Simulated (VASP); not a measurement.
**Si2Sb5Se: single point with PBE**

The system is Si2Sb5Se.

```
CELL_PARAMETERS angstrom
5.88130 0.00000 0.00000
-2.94065 5.09335 0.00000
0.00000 0.00000 7.45489
ATOMIC_POSITIONS crystal
Si 0.00000 0.00000 0.15853
Si 0.00000 0.00000 0.84147
Sb 0.50000 0.00000 0.00000
Sb 0.00000 0.50000 0.00000
Sb 0.50000 0.50000 0.00000
Sb 0.33333 0.66667 0.50000
Sb 0.66667 0.33333 0.50000
Se 0.00000 0.00000 0.50000
```

The cell was generated, and may not be a known phase.

| Item | Value |
| --- | --- |
| Program | VASP 6.6.1 |
| Task | single point |
| Functional | PBE |
| Potentials or basis | VASP PAW PBE potentials, release 64 (Si, Sb, Se) |
| Cutoff | 500 eV |
| k mesh | 4 × 4 × 2 |
| Occupations | gaussian, width 0.2 eV |
| Spin | no spin polarisation |

| Property | Result |
| --- | --- |
| Pressure | 0.0 GPa |
| Largest force | 0.016 eV/Å |
| Band gap on the k mesh | zero (an odd number of electrons rules out a gap without spin polarisation) |

Forces on the atoms (eV/Å):
```
Si   0.000  0.000  0.016
Si   0.000  0.000 -0.016
Sb   0.000  0.000  0.000
Sb   0.000  0.000  0.000
Sb   0.000  0.000  0.000
Sb   0.000  0.000  0.000
Sb   0.000  0.000  0.000
Se   0.000  0.000  0.000
```

Levels at points of the mesh, in eV from the Fermi level:
```tsv
k point	band 15	band 16	band 17	band 18	band 19	band 20	band 21	band 22	band 23	band 24
(0.00, 0.00, 0.00)	-2.17	-2.17	-1.02	-0.33	0.20	0.20	0.21	0.31	0.31	1.66
(0.50, 0.00, 0.00)	-1.08	-0.81	-0.71	-0.67	-0.43	-0.19	0.31	0.68	1.07	1.15
(0.00, 0.00, 0.50)	-2.42	-2.42	-1.27	-1.12	0.79	0.86	0.86	1.28	1.28	2.80
(0.50, 0.00, 0.50)	-1.30	-1.02	-0.72	-0.64	-0.33	-0.32	-0.20	0.11	1.15	1.20
```

It took 81 s on 1 thread of Intel Xeon 8481C (shared host), peak memory 0.36 GiB.

Caveat: the k points lie up to 0.42 Å⁻¹ apart, too coarse for converged energies and pressures of a metal; spin-orbit coupling is left out, which moves the levels of the heavy elements; an odd number of electrons without spin polarisation forces a metal; a magnetic or distorted state may lie lower.
